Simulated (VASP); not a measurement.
A run of VASP 6.6.1 is set up as follows.

The input INCAR:

```
SYSTEM = Hf3SnSe8
ALGO = Normal
EDIFF = 1E-7
EDIFFG = -0.01
ENCUT = 500
GGA = PE
GGA_COMPAT = .FALSE.
IBRION = 2
ISIF = 3
ISMEAR = 0
KPAR = 4
LASPH = .TRUE.
LCHARG = .FALSE.
LREAL = .FALSE.
LWAVE = .FALSE.
NELM = 120
NELMIN = 4
NSW = 100
PREC = Accurate
SIGMA = 0.02
```

Contents of KPOINTS:

```
k-points
0
G
  12 12 2
  0 0 0
```

File POSCAR:

```
Hf3SnSe8
1.0
    3.8047887461      0.0000000000      0.0000000000
   -1.9023943730      3.2950437101      0.0000000000
    0.0000000000      0.0000000000     27.2551126652
Hf Sn Se
3 1 8
Direct
    0.0000000000      0.0000000000      0.7509697135
    0.0000000000      0.0000000000      0.0000000000
    0.0000000000      0.0000000000      0.2490302865
    0.0000000000      0.0000000000      0.5000000000
    0.3333333333      0.6666666667      0.8081419093
    0.3333333333      0.6666666667      0.0571703269
    0.3333333333      0.6666666667      0.3062185216
    0.3333333333      0.6666666667      0.5591891487
    0.6666666667      0.3333333333      0.9428296731
    0.6666666667      0.3333333333      0.1918580907
    0.6666666667      0.3333333333      0.4408108513
    0.6666666667      0.3333333333      0.6937814784
```

Potentials or basis: VASP PAW PBE potentials, release 64 (Hf_pv, Sn_d, Se).

Launch:

```console
$ cat potpaw_PBE.64/Hf_pv/POTCAR potpaw_PBE.64/Sn_d/POTCAR potpaw_PBE.64/Se/POTCAR > POTCAR
$ mpirun -np 4 vasp_std > vasp.out
```

Q: Predict the band gap on the k mesh.

A: 0.45 eV (least direct gap 1.07 eV).

Q: What does it give for the space group after relaxing (to 0.1 Å)?

A: P-3m1 (No. 164).

Q: Estimate the relaxed cell.

A: a = 3.793 Å, b = 3.793 Å, c = 28.077 Å, α = 90.00°, β = 90.00°, γ = 120.00°.

Q: Predict the relaxed volume.

A: 29.15 Å³/atom.

Forces on the atoms (eV/Å):
```
Hf   0.000  0.000  0.000
Hf   0.000  0.000  0.000
Hf   0.000  0.000  0.000
Sn   0.000  0.000  0.000
Se   0.000  0.000 -0.001
Se   0.000  0.000 -0.003
Se   0.000  0.000 -0.001
Se   0.000  0.000 -0.006
Se   0.000  0.000  0.003
Se   0.000  0.000  0.001
Se   0.000  0.000  0.006
Se   0.000  0.000  0.001
```

Caveat: semilocal functionals underestimate gaps, and a narrow one can read as zero; spin-orbit coupling is left out, which moves the levels of the heavy elements; this functional lacks dispersion, which binds layers or chains, so the pressure and a relaxed spacing across them are unreliable. A k mesh can miss the band edges.

The PBE cell relaxation behind this (12 atoms in its input) took 31 min of wall time on 4 MPI ranks of AMD EPYC 9R45 (Zen 5). The host was shared with other jobs, which can slow a run.
